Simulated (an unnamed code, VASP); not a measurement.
Two plane-wave programs on Hf2S

File INCAR:

```
PREC = Accurate
ENCUT = 520
EDIFF = 1E-7
ISMEAR = 0
SIGMA = 0.1
LREAL = False
LASPH = True
NELM = 60
ALGO = Normal
ISIF = 2
LWAVE = False
LCHARG = False
GGA = PS
NBANDS = 35
```

The input KPOINTS:

```
Automatic mesh
0
Gamma
  10 10 4
```

File POSCAR:

```
Hf2S
1.0
    3.4363369330     -0.0295454132      0.0047996584
   -1.7437555449      2.9111112440     -0.0324451211
    0.0166671570     -0.1204750172     11.7742048565
Hf S
4 2
Direct
    0.6680408400      0.3663716988      0.9160993444
    0.3010096856      0.6583517534      0.3936002632
    0.6361825309      0.3260735861      0.5951790886
    0.3706958420      0.6491595811      0.1036139297
    0.0591749787      0.0764440588      0.7478606732
    0.0184483519      0.0445396279      0.2424355341
```

Input for the unnamed code:

```yaml
crystal:
  lattice:
    - [3.436336933, -0.0295454132, 0.0047996584]
    - [-1.7437555449, 2.911111244, -0.0324451211]
    - [0.016667157, -0.1204750172, 11.7742048565]
  atoms:
    - { symbol: Hf, position: [0.66804084, 0.3663716988, 0.9160993444] }
    - { symbol: Hf, position: [0.3010096856, 0.6583517534, 0.3936002632] }
    - { symbol: Hf, position: [0.6361825309, 0.3260735861, 0.5951790886] }
    - { symbol: Hf, position: [0.370695842, 0.6491595811, 0.1036139297] }
    - { symbol: S, position: [0.0591749787, 0.0764440588, 0.7478606732] }
    - { symbol: S, position: [0.0184483519, 0.0445396279, 0.2424355341] }
basis:
  ecutwfc: 420
kpoints:
  mp_grid: { grid: [10, 10, 4] }
hamiltonian:
  xc: pbesol
scf:
  occupations: { method: gaussian, width: 0.1 }
output:
  forces: true
  stress: true
  eigenvalues: true
```

Change from the starting cell: all atoms moved at random (sigma 0.1 Å), cell strained at random (1 %).

Alike in both runs: task single point; functional PBEsol; k mesh 10 × 10 × 4; occupations gaussian, width 0.1 eV; no spin polarisation.

|  | VASP | unnamed code |
| --- | --- | --- |
| version | VASP 6.6.1 | unnamed code |
| potentials or method | VASP PAW PBE potentials, release 64 (Hf_pv, S), cutoff 520 eV | scalar-relativistic, plane waves, PAW |
| valence electrons in the cell | 52 | 116 |

|  | VASP | unnamed code | unnamed code less VASP |
| --- | --- | --- | --- |
| gap on the k mesh at the Fermi level (eV) | none | none | - |
| pressure (GPa) | -2.3 | -1.9 | +0.41 |
| traceless stress, the component that is largest in VASP (GPa) | -3.13 | -3.11 | +0.025 |
| rms of the force components (eV/Å) | 0.990 | 0.990 | +0.0007 |

VASP's potentials were made for PBE, not for PBEsol. Atom by atom the forces differ by 0.008 eV/Å (rms over components). A gap of «none» marks a metal or a gap that the smearing closes. The functional is the same, so the differences come from potentials, cutoffs and numerics. VASP's potentials hold 52 valence electrons a cell and the unnamed code's 116, so a difference there can come from the potentials and not from the codes.

Neither program's run includes spin-orbit coupling.

How long it took:

- unnamed code: 187 s of wall time on 1 thread of an Arm Neoverse V2, started by `dft run input.yaml --threads 1 --pin off --max-ram 2560MiB --backend cpu --events-out ev --progress --plain --runs-dir out`.

Each run was timed once on a host shared with other jobs, which can slow it. A time includes anything else that the run computed. The unnamed code was a development build. These times show the scale of the cost.
